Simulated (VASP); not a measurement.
# SmSN (P1) in VASP: density of states with PBE

Aim: the density of states of SmSN with PBE.

Everything below comes from runs of VASP 6.6.1. Logs are shortened: lines on timing, memory, paths and dates and some standing lists are left out, and cuts for length are marked.

### Step 1. The cell of the first run

The typed cell holds 6 atoms: a = 3.779 Å, b = 4.035 Å, c = 6.710 Å, α = 87.73°, β = 87.66°, γ = 92.24°.

### Step 2. Density of states, PBE, collinear spin, ferrimagnetic start

POSCAR reads:

```
SmSN
1.0
    3.7774630000     -0.0771300000      0.0778970000
   -0.0771300000      4.0330300000      0.0781580000
    0.1383110000      0.1387740000      6.7071080000
N S Sm
2 2 2
Direct
    0.7605590000      0.2713600000      0.0183020000
    0.2692630000      0.8006470000      0.9687140000
    0.2681080000      0.1679970000      0.6541610000
    0.7664260000      0.7724150000      0.3260570000
    0.1932670000      0.3013710000      0.2361760000
    0.7318930000      0.6830470000      0.7366940000
```

INCAR.step1 reads:

```
SYSTEM = SmSN
PREC = Accurate
ENCUT = 520
EDIFF = 1E-7
ISMEAR = -1
SIGMA = 0.1
LREAL = .FALSE.
LASPH = .TRUE.
NELM = 150
ALGO = Normal
ISIF = 2
LWAVE = .FALSE.
LCHARG = .TRUE.
ISPIN = 2
MAGMOM = -0.78 -0.19 -0.12 -0.24 5.41 5.49
LMAXMIX = 6
GGA = PE
NBANDS = 40
```

KPOINTS.step1 reads:

```
Automatic mesh
0
Gamma
  5 5 3
  0 0.5 0
```

INCAR.step2 reads:

```
SYSTEM = SmSN
PREC = Accurate
ENCUT = 520
EDIFF = 1E-7
ISMEAR = -5
SIGMA = 0.1
LREAL = .FALSE.
LASPH = .TRUE.
NELM = 150
ALGO = Normal
ISIF = 2
LWAVE = .FALSE.
LCHARG = .FALSE.
ISPIN = 2
MAGMOM = -0.78 -0.19 -0.12 -0.24 5.41 5.49
LORBIT = 11
LMAXMIX = 6
GGA = PE
NBANDS = 40
NEDOS = 2001
ICHARG = 11
```

KPOINTS.step2 reads:

```
Automatic mesh
0
G
  8 8 5
  0 0 0
```

Potentials or basis: VASP PAW PBE potentials, release 64 (N, S, Sm).

Command:

```sh
> cat potpaw_PBE.64/N/POTCAR potpaw_PBE.64/S/POTCAR potpaw_PBE.64/Sm/POTCAR > POTCAR
> cp INCAR.step1 INCAR
> cp KPOINTS.step1 KPOINTS
> mpirun -np 1 vasp_std > vasp.out
> cp INCAR.step2 INCAR
> cp KPOINTS.step2 KPOINTS
> mpirun -np 1 vasp_std > vasp.out
```

OUTCAR:

```text
SYSTEM = SmSN
   PREC = Accurate
   ENCUT = 520
   EDIFF = 1E-7
   ISMEAR = -5
   LREAL = .FALSE.
   LASPH = .TRUE.
   NELM = 150
   ISIF = 2
   ISPIN = 2
   LORBIT = 11
   GGA = PE
   ICHARG = 11

 ion  position               nearest neighbor table
   1  0.761  0.271  0.018-   5 2.24   6 2.47   5 2.55
   2  0.269  0.801  0.969-   6 2.37   5 2.64   6 2.65
   3  0.268  0.168  0.654-   6 2.73   6 2.75   6 2.78   5 2.86   6 3.01
   4  0.766  0.772  0.326-   5 2.61   5 2.66   6 2.76   5 2.92   5 3.16
   5  0.193  0.301  0.236-   1 2.24   1 2.55   4 2.61   2 2.64   4 2.66   3 2.86   4 2.92   4 3.16

   6  0.732  0.683  0.737-   2 2.37   1 2.47   2 2.65   3 2.73   3 2.75   4 2.76   3 2.78   3 3.01

  LATTYP: Found a triclinic cell.
 ALAT       =     5.4190370255
 B/A-ratio  =     0.6973662041
 C/A-ratio  =     1.4698913335
 COS(alpha) =     0.0145470273
 COS(beta)  =     0.4121069747
 COS(gamma) =     0.6682466176

  Lattice vectors:

 A1 = (  -3.7003330000,  -3.9559000000,  -0.1560550000)
 A2 = (  -3.7774630000,   0.0771300000,  -0.0778970000)
 A3 = (  -0.0611810000,  -4.1718040000,  -6.7852660000)

Analysis of symmetry for initial positions (statically):
=====================================================================
 Subroutine PRICEL returns:
 Original cell was already a primitive cell.

 Routine SETGRP: Setting up the symmetry group for a
 triclinic supercell.

 Subroutine GETGRP returns: Found  1 space group operations
 (whereof  1 operations were pure point group operations)
 out of a pool of  2 trial point group operations.

The static configuration has the point symmetry C_1 .

Analysis of symmetry for dynamics (positions and initial velocities):
=====================================================================
 Subroutine PRICEL returns:
 Original cell was already a primitive cell.

 Routine SETGRP: Setting up the symmetry group for a
 triclinic supercell.

 Subroutine GETGRP returns: Found  1 space group operations
 (whereof  1 operations were pure point group operations)
 out of a pool of  2 trial point group operations.

The dynamic configuration has the point symmetry C_1 .

Analysis of structural, dynamic, and magnetic symmetry:
=====================================================================
 Subroutine PRICEL returns:
 Original cell was already a primitive cell.

 Routine SETGRP: Setting up the symmetry group for a
 triclinic supercell.

 Subroutine GETGRP returns: Found  1 space group operations
 (whereof  1 operations were pure point group operations)
 out of a pool of  2 trial point group operations.

The overall configuration has the point symmetry C_1 .

 Subroutine INISYM returns: Found  1 space group operations
 (whereof  1 operations are pure point group operations),
 and found     1 'primitive' translations

----------------------------------------------------------------------------------------

                                     Primitive cell

  volume of cell :     102.0543

  direct lattice vectors                    reciprocal lattice vectors
     3.777463000 -0.077130000  0.077897000     0.264948482  0.005174986 -0.005570723
    -0.077130000  4.033030000  0.078158000     0.005174985  0.248153072 -0.005241149
     0.138311000  0.138774000  6.707108000    -0.003137441 -0.002951833  0.149221331

  length of vectors
     3.779053280  4.034524593  6.709969141     0.265057563  0.248262356  0.149283497

  position of ions in fractional coordinates (direct lattice)
     0.760559000  0.271360000  0.018302000
     0.269263000  0.800647000  0.968714000
     0.268108000  0.167997000  0.654161000
     0.766426000  0.772415000  0.326057000
     0.193267000  0.301371000  0.236176000
[... 40 lines left out ...]
            Coordinates               Weight
  0.000000  0.000000  0.000000      1.000000
  0.125000  0.000000  0.000000      2.000000
  0.250000  0.000000  0.000000      2.000000
  0.375000  0.000000  0.000000      2.000000
  0.500000  0.000000  0.000000      1.000000
 -0.000000  0.125000  0.000000      2.000000
[... 16 lines left out ...]
  0.125000  0.375000  0.000000      2.000000
  0.250000  0.375000 -0.000000      2.000000
 [... further k-points ...]
   k-points           NKPTS =    162   k-points in BZ     NKDIM =    162   number of bands    NBANDS=     40
   number of dos      NEDOS =   2001   number of ions     NIONS =      6
   total plane-waves  NPLWV =  42000
   dimension x,y,z NGX =    28 NGY =   30 NGZ =   50
   dimension x,y,z NGXF=    56 NGYF=   60 NGZF=  100
   ions per type =               2   2   2
   NGX,Y,Z   is equivalent  to a cutoff of  12.32, 12.36, 12.39 a.u.
   NGXF,Y,Z  is equivalent  to a cutoff of  24.64, 24.72, 24.78 a.u.
 SYSTEM =  SmSN
   PREC   = accura    normal or accurate (medium, high low for compatibility)
   ISTART =      0    job   : 0-new  1-cont  2-samecut
   ICHARG =     11    charge: 1-file 2-atom 10-const
   ISPIN  =      2    spin polarized calculation?
   LNONCOLLINEAR =      F non collinear calculations
   LSORBIT =      F    spin-orbit coupling
   LASPH  =      T    aspherical Exc in radial PAW
   ENCUT  =  520.0 eV  38.22 Ry    6.18 a.u.   7.03  7.50 12.48*2*pi/ulx,y,z
   NELM   =    150;   NELMIN=  2; NELMDL=  0     # of ELM steps
   EDIFF  = 0.1E-06   stopping-criterion for ELM
   LREAL  =      F    real-space projection
   EDIFFG = 0.1E-05   stopping-criterion for IOM
   NSW    =      0    number of steps for IOM
   IBRION =     -1    ionic relax: 0-MD 1-quasi-New 2-CG
   NFREE  =      0    steps in history (QN), initial steepest desc. (CG)
   ISIF   =      2    stress and relaxation
   ISYM   =      2    0-nonsym 1-usesym 2-fastsym
   POTIM  = 0.5000    time-step for ionic-motion
   TEBEG  =    0.0;   TEEND  =   0.0 temperature during run
   PSTRESS=    0.0 pullay stress
   NELECT =      54.0000    total number of electrons
   NUPDOWN=      -1.0000    fix difference up-down
   EMIN   =  10.00;   EMAX   =-10.00  energy-range for DOS
   EFERMI =   0.00;   METHOD = LEGACY
   ISMEAR =    -5;   SIGMA  =   0.10  broadening in eV -4-tet -1-fermi 0-gaus
   EFERMI_NEDOS =   21; number of points for ismear=-14 and -15
   IALGO  =     38    algorithm
   IMIX   =      4    mixing-type and parameters
     AMIX     =   0.40;   BMIX     =  1.00
     AMIX_MAG =   1.60;   BMIX_MAG =  1.00
  volume/ion in A,a.u.               =      17.01       114.78
  Fermi-wavevector in a.u.,A,eV,Ry     =   1.324125  2.502234 23.855196  1.753307
  Thomas-Fermi vector in A             =   2.453683
   LORBIT       =     11    0 simple, 1 ext, 2 COOP (PROOUT), +10 PAW based schemes
   GGA     = PE    functional components
   LHFCALC =     F    Hartree Fock is set to
   AEXX    =    0.0000 exact exchange contribution
   IVDW    =     0    specifies the selected vdW correction
   LEPSILON=     F    determine dielectric tensor
   LRPA    =     F    only Hartree local field effects (RPA)
 spin polarized calculation
 Fermi weights with tetrahedron method with Bloechl corrections
  energy-cutoff  :      520.00
  volume of cell :      102.05
 maximum number of plane-waves:      2768

 number of electron      54.0000001 magnetization       9.0625489

 Free energy of the ion-electron system (eV)
  ---------------------------------------------------
  ext. energy  EPLUGINS =         0.00000000
  ---------------------------------------------------
  free energy    TOTEN  =       -45.33350687 eV

  energy without entropy =      -45.33350687  energy(sigma->0) =      -45.33350687

 E-fermi :   3.9813     XC(G=0): -10.9457

 val. band max:        3.9932796062   @ k =  -0.2500  -0.2500   0.2000
 cond. band min:       3.9329148291   @ k =   0.2500  -0.2500   0.2000
 fundamental gap:     -0.0603647771
 Fermi energy:         3.9812591801

 spin component 1

 k-point     1 :       0.0000    0.0000    0.0000
  band No.  band energies     occupation
      1     -35.1777      1.00000
      2     -35.1259      1.00000
      3     -15.1067      1.00000
      4     -14.6566      1.00000
      5     -14.6289      1.00000
      6     -14.5558      1.00000
[... 997 lines left out ...]
     38       5.2636      0.00000
     39       8.5986      0.00000

 [... further k-points ...]

 spin component 2

 k-point     1 :       0.0000    0.0000    0.0000
  band No.  band energies     occupation
      1     -32.8460      1.00000
      2     -32.7952      1.00000
      3     -13.7998      1.00000
      4     -13.0697      1.00000
      5     -13.0065      1.00000
      6     -12.8951      1.00000
[... 997 lines left out ...]
     38       7.7174      0.00000
     39       9.1466      0.00000

 [... further k-points ...]

 [bands above 39 left out]

------------------------ aborting loop because EDIFF is reached ----------------------------------------

  FORCE on cell =-STRESS in cart. coord.  units (eV):
  Direction    XX          YY          ZZ          XY          YZ          ZX
  --------------------------------------------------------------------------------------
  -------------------------------------------------------------------------------------
  Total        5.9161547      3.7837016      3.2277018      0.3996943      0.4214594     -0.7783670
  in kB       92.8793057     59.4013501     50.6725594      6.2749088      6.6166043    -12.2197936
  external PRESSURE =      67.6510717 kB  Pullay stress =       0.0000000 kB

 VOLUME and BASIS-vectors are now :
 -----------------------------------------------------------------------------
  energy-cutoff  :      520.00
  volume of cell :      102.05
      direct lattice vectors                 reciprocal lattice vectors
     3.777463000 -0.077130000  0.077897000     0.264948482  0.005174986 -0.005570723
    -0.077130000  4.033030000  0.078158000     0.005174985  0.248153072 -0.005241149
     0.138311000  0.138774000  6.707108000    -0.003137441 -0.002951833  0.149221331

 POSITION                                       TOTAL-FORCE (eV/Angst)
 -----------------------------------------------------------------------------------
      2.85458      1.03828      0.20321        -0.617948      0.344131     -0.387243
      1.08936      3.34270      6.58082        -0.025868      0.359399     -0.469389
      1.09029      0.74764      4.42154        -0.449691      0.307962      0.176171
      2.88067      3.10131      2.30697        -1.298897     -0.060408      0.473256
      0.73948      1.23331      1.62267         1.718075     -0.705689     -1.663276
      2.81391      2.80053      5.05148         0.674328     -0.245395      1.870481
 -----------------------------------------------------------------------------------
    total drift:                                0.045815     -0.019470     -0.007869

  FREE ENERGIE OF THE ION-ELECTRON SYSTEM (eV)
  ---------------------------------------------------
  free  energy   TOTEN  =       -45.3335068728 eV

  energy  without entropy=      -45.3335068728  energy(sigma->0) =      -45.33350687

 total charge

# of ion       s       p       d       f       tot
--------------------------------------------------
    1        1.325   2.140   0.000   0.000   3.465
    2        1.327   2.080   0.000   0.000   3.408
    3        1.350   2.368   0.000   0.000   3.718
    4        1.350   2.407   0.000   0.000   3.757
    5        2.034   5.665   0.594   5.301  13.594
    6        2.031   5.669   0.559   5.343  13.602
--------------------------------------------------
tot          9.419  20.330   1.153  10.643  41.545

 magnetization (x)

# of ion       s       p       d       f       tot
--------------------------------------------------
    1       -0.020  -0.573   0.000   0.000  -0.592
    2       -0.008  -0.100   0.000   0.000  -0.108
    3       -0.006  -0.096   0.000   0.000  -0.102
    4       -0.012  -0.191   0.000   0.000  -0.203
    5       -0.016  -0.093   0.051   5.099   5.041
    6       -0.018  -0.098   0.041   5.162   5.087
--------------------------------------------------
tot         -0.080  -1.150   0.093  10.261   9.123
```

Run time: 21 min. Hardware: 1 thread of Intel Xeon 6975P-C (Granite Rapids), shared host; peak memory 0.96 GiB.

Results:

| Quantity | Value |
| --- | --- |
| Net moment | 9.06 μB per cell |
| Site moments | N -0.59, -0.11; S -0.10, -0.20; Sm +5.04, +5.09 μB |
| Valence electrons inside the program's atomic spheres | N 3.46, 3.41; S 3.72, 3.76; Sm 13.59, 13.60 |

Levels at points of the mesh, in eV from the Fermi level:
Spin up:
```csv
k point,band 30,band 31,band 32,band 33,band 34,band 35
"(0.00, 0.00, 0.00)",-0.10,-0.02,0.05,0.21,0.32,0.64
"(0.50, 0.00, 0.00)",-0.20,-0.16,-0.01,0.13,0.16,0.40
"(0.00, 0.50, 0.00)",-0.13,-0.05,0.05,0.06,0.22,0.26
"(0.50, 0.50, 0.00)",-0.21,-0.09,-0.06,-0.02,0.02,0.30
```
Spin down:
```tsv
k point	band 18	band 19	band 20	band 21	band 22	band 23	band 24	band 25	band 26	band 27
(0.00, 0.00, 0.00)	-2.13	-1.68	-1.33	-0.83	-0.06	0.43	1.18	1.94	3.04	3.22
(0.50, 0.00, 0.00)	-2.12	-1.30	-1.23	-1.01	-0.81	-0.53	0.11	3.26	3.29	3.34
(0.00, 0.50, 0.00)	-1.94	-1.36	-1.19	-1.02	-0.94	-0.51	0.13	3.21	3.27	3.31
(0.50, 0.50, 0.00)	-1.90	-1.47	-1.19	-0.85	-0.42	0.52	0.74	3.01	3.07	3.33
```

Caveat: the magnetic or orbital state may not be the lowest; spin-orbit coupling is left out, which moves the levels of the heavy elements; without U or exact exchange the f levels are misplaced, which can close gaps and shift moments and volumes; tetrahedron occupations give inexact forces and stress in metals. The state reached can hang on the start; a lower one may exist.
